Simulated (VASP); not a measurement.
Set up this calculation in VASP 6.6.1, as the native input.

```yaml
Task: single point
Functional: PBEsol
Potentials_or_basis: VASP PAW PBE potentials, release 64 (Mg, B)
Cutoff: 600 eV
k_mesh: 6 × 4 × 4
Occupations: gaussian, width 0.1 eV
Spin: no spin polarisation
Dipole_correction: no
Further_INCAR_settings: ALGO = Normal; EDIFF = 1e-06; NBANDS = 13
```

The structure of MgB lies in POSCAR:

```
MgB
1.0
    3.0125265634      0.0000000000      0.0000000000
    0.0000000000      4.7580762946      0.0000000000
    0.0000000000      0.0000000000      4.4769044178
Mg B
2 2
Direct
    0.5000000000      0.0000000000      0.4074590000
    0.0000000000      0.5000000000      0.5925410000
    0.0000000000      0.0000000000      0.9174960000
    0.5000000000      0.5000000000      0.0825040000
```

This cell differs from its parent crystal: Ga replaced by B, lengths x 0.913, strained.

These files were run (other wordings do the same):

INCAR

```
SYSTEM = MgB
PREC = Accurate
ENCUT = 600
EDIFF = 1E-6
ISMEAR = 0
SIGMA = 0.1
LREAL = .False.
LASPH = .True.
NELM = 120
ALGO = Normal
ISIF = 2
LWAVE = .False.
LCHARG = .False.
GGA = PS
NBANDS = 13
GGA_COMPAT = .False.
```

KPOINTS

```
Automatic mesh
0
Gamma
  6 4 4
  0 0 0
```

Potentials or basis: VASP PAW PBE potentials, release 64 (Mg, B).

Run with:

```sh
$ cat potpaw_PBE.64/Mg/POTCAR potpaw_PBE.64/B/POTCAR > POTCAR
$ mpirun -np 1 vasp_std > vasp.out
```

It gave:

```yaml
Pressure: -12.1 GPa
Largest_force: 0.764 eV/Å
Band_gap_on_the_k_mesh: zero (bands 5 and 6 overlap by 4.73 eV)
```

Caveat: the cell differs from its parent crystal (Ga replaced by B, lengths x 0.913, strained); the stress differs along the axes, from -22 to -6 GPa; the PAW data sets were made with another functional, which shifts forces and pressure a little.

Run time: 28 s on 1 thread of Intel Xeon 8481C, with other jobs on the host, peak memory 0.19 GiB.
